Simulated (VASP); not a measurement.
ZnO, 2 atoms in the cell. The structure is cubic, space group Fm-3m (No. 225). Conventional cell: a = 4.239 Å, b = 4.239 Å, c = 4.239 Å, α = 90.00°, β = 90.00°, γ = 90.00°. Zn (site symmetry m-3m) has 6 O at 2.12 Å within 2.8 Å. O (site symmetry m-3m) has 6 Zn at 2.12 Å within 2.8 Å.  This cell differs from its parent crystal: strained.

* Program: VASP 6.6.1
* Task: single point
* Functional: PBEsol
* Potentials or basis: VASP PAW PBE potentials, release 64 (Zn, O)
* Cutoff: 600 eV
* k mesh: 14 × 14 × 14
* Occupations: gaussian, width 0.05 eV
* Spin: no spin polarisation
* Dipole correction: no
* Further INCAR settings: ALGO = Normal; EDIFF = 1e-06; NBANDS = 16

Potentials or basis: VASP PAW PBE potentials, release 64 (Zn, O).

The run is started by

```console
$ cat potpaw_PBE.64/Zn/POTCAR potpaw_PBE.64/O/POTCAR > POTCAR
$ mpirun -np 1 vasp_std > vasp.out
```

Hardware: 1 thread of Intel(R) Xeon(R) Platinum 8488C (Sapphire Rapids), with other jobs on the host.

**Question.** How long does it take, and how much memory?

**Answer.** It took 16 s on 1 thread of Intel(R) Xeon(R) Platinum 8488C (Sapphire Rapids), on a shared host, peak memory 0.16 GiB. Counts: scf iterations 12, k points 104.
